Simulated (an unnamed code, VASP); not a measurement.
# CaC: VASP beside the unnamed code

```
CELL_PARAMETERS angstrom
3.16188 0.00000 0.00000
0.00000 3.16188 0.00000
0.00000 0.00000 3.16188
ATOMIC_POSITIONS crystal
Ca 0.00000 0.00000 0.00000
C 0.50000 0.50000 0.50000
```

Alike in both runs: task single point; functional PBE; k mesh 6 × 6 × 6; occupations gaussian, width 0.1 eV; no spin polarisation.

|  | VASP | unnamed code |
| --- | --- | --- |
| version | VASP 6.6.1 | unnamed code |
| potentials or method | VASP PAW PBE potentials, release 64 (Ca_sv, C) | scalar-relativistic, plane waves, PAW |
| plane-wave cutoff (eV) | 520 | 420 |
| valence electrons in the cell | 14 | 14 |

```tsv
	VASP	unnamed code	unnamed code less VASP
gap on the k mesh at the Fermi level (eV)	none	none	-
pressure (GPa)	-2.8	-3.1	-0.30
```

A gap of «none» marks a metal or a gap that the smearing closes.

Run times:

|  | VASP | unnamed code |
| --- | --- | --- |
| wall time | not given | 0.3 s |
| run on | 1 core | 1 thread |
| processor | Intel Xeon 8259CL | AMD EPYC 9R45 (Zen 5) |
| launch command | `mpirun -np 1 vasp_std > vasp.out` | `dft run input.yaml --threads 1 --pin off --max-ram 2048MiB --backend cpu --events-out ev --progress --plain --runs-dir out` |

Each run was timed once on a shared host, so it is rough. A run may also have computed things that aren't shown. The unnamed code was a development build.
